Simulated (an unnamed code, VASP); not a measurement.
# One calculation of Li2Se, two programs

```xyz
3
Lattice="0.0000 2.9935 2.9935 2.9935 0.0000 2.9935 2.9935 2.9935 0.0000" Properties=species:S:1:pos:R:3 pbc="T T T"
Li    1.4967    1.4967    1.4967
Li    4.4902    4.4902    4.4902
Se    0.0000    0.0000    0.0000
```

Alike in both runs: task single point; functional PBE-based screened hybrid with a share of 0.05 of exact exchange and HFSCREEN = 0.1; k mesh 4 × 4 × 4; no spin polarisation.

```csv
,VASP,unnamed code
version,VASP 6.6.1,unnamed code
potentials or method,"VASP PAW PBE potentials, release 64 (Li_sv, Se)",plane waves
plane-wave cutoff (eV),650,420
occupations,"gaussian, width 0.01 eV",fixed
valence electrons in the cell,12,22
```

|  | VASP | unnamed code | unnamed code less VASP |
| --- | --- | --- | --- |
| gap on the k mesh at the Fermi level (eV) | 3.19 | 3.20 | +0.001 |
| pressure (GPa) | 0.1 | 0.2 | +0.14 |

VASP's potentials were made for PBE, not for PBE-based screened hybrid. VASP's potentials hold 12 valence electrons a cell and the unnamed code's 22, so a difference there can come from the potentials and not from the codes. The unnamed code's warnings: stress exchange threshold loose, stress scf threshold loose.

The k mesh is coarse, so the values compare programs but aren't converged.

Run times:

- unnamed code: 4 s of wall time on 4 threads of an Arm Neoverse V2, started by `dft run input.yaml --threads 4 --pin off --max-ram 3686MiB --backend cpu --events-out ev --progress --plain --runs-dir out`.

Each run was timed once on a shared host, so it is rough. A time includes anything else that the run computed. The unnamed code was a development build.
